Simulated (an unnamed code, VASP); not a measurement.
## Two plane-wave programs on Pt

```
CELL_PARAMETERS angstrom
-0.29774 1.77654 1.77654
1.77654 -0.29774 1.77654
1.77654 1.77654 -0.29774
ATOMIC_POSITIONS crystal
Pt 0.00000 0.00000 0.00000
```

Change from the starting cell: equal engineering shear yz, xz and xy -0.1500, equal normal strain along x, y and z -0.0300.

Alike in both runs: task single point; functional PBE; k mesh 20 × 20 × 20; occupations gaussian, width 0.15 eV; no spin polarisation.

|  | VASP | unnamed code |
| --- | --- | --- |
| version | VASP 6.6.1 | unnamed code |
| potentials or method | VASP PAW PBE potentials, release 64 (Pt) | scalar-relativistic, plane waves, PAW |
| plane-wave cutoff (eV) | 520 | 420 |
| valence electrons in the cell | 10 | 18 |

```csv
,VASP,unnamed code,unnamed code less VASP
gap on the k mesh at the Fermi level (eV),none,none,-
pressure (GPa),55.5,56.0,+0.54
"traceless stress, the component that is largest in VASP (GPa)",18.29,18.37,+0.078
```

A gap of «none» marks a metal or a gap that the smearing closes. Both programs put the cell under a high pressure, so it lies far from rest at this level. With one functional, cell and mesh, what is left measures potentials, basis and numerics. VASP's potentials hold 10 valence electrons a cell and the unnamed code's 18, so a difference there can come from the potentials and not from the codes.

Neither program's run includes spin-orbit coupling.

Run times:

|  | VASP | unnamed code |
| --- | --- | --- |
| wall time | not given | 14 s |
| run on | 1 core | 1 thread |
| processor | Intel Xeon Platinum 8259CL (Skylake/Cascade Lake) | Arm Neoverse N1 |
| launch command | `mpirun -np 1 vasp_std > vasp.out` | `dft run input.yaml --threads 1 --pin off --max-ram 2048MiB --backend cpu --events-out ev --progress --plain --runs-dir out` |

Each run was timed once on a host shared with other jobs, which can slow it. A run may also have computed things that aren't shown. The unnamed code was a development build.
